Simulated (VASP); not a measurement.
The system is GaAs.

```
Ga As
1.0
     0.00000    2.87509    2.87509
     2.87509    0.00000    2.87509
     2.87509    2.87509    0.00000
Ga As
1 1
Direct
  0.00000 0.00000 0.00000
  0.25000 0.25000 0.25000
```

Base run:

```yaml
Program: VASP 6.6.1
Functional: PBE
Potentials_or_basis: VASP PAW PBE potentials, release 64 (Ga_d, As)
Cutoff: 500 eV
k_mesh: 7 × 7 × 7
Occupations: fermi-dirac, width 0.1 eV
Spin: no spin polarisation
```

Its results: band gap on the k mesh 0.14 eV; pressure 0.0 GPa.

**Question.** The run is repeated on the same cell with these changes: functional from PBE to r2SCAN; cutoff from 500 eV to 550 eV. What comes out?

**Answer.** Band gap on the k mesh 0.59 eV; pressure -2.8 GPa.

Caveats: semilocal functionals underestimate gaps, and a narrow one can read as zero; the PAW data sets were made with another functional, which shifts forces and pressure a little (at least some runs).

Wall-clock times with 2 atoms in the input: PBE single point, 19 s; r2SCAN single point, 50 s. They ran on one MPI rank of Intel Xeon 8481C. Launch command: `mpirun -np 1 vasp_std > vasp.out`. This isn't a like-for-like benchmark. The hosts were shared, so the times are rough.
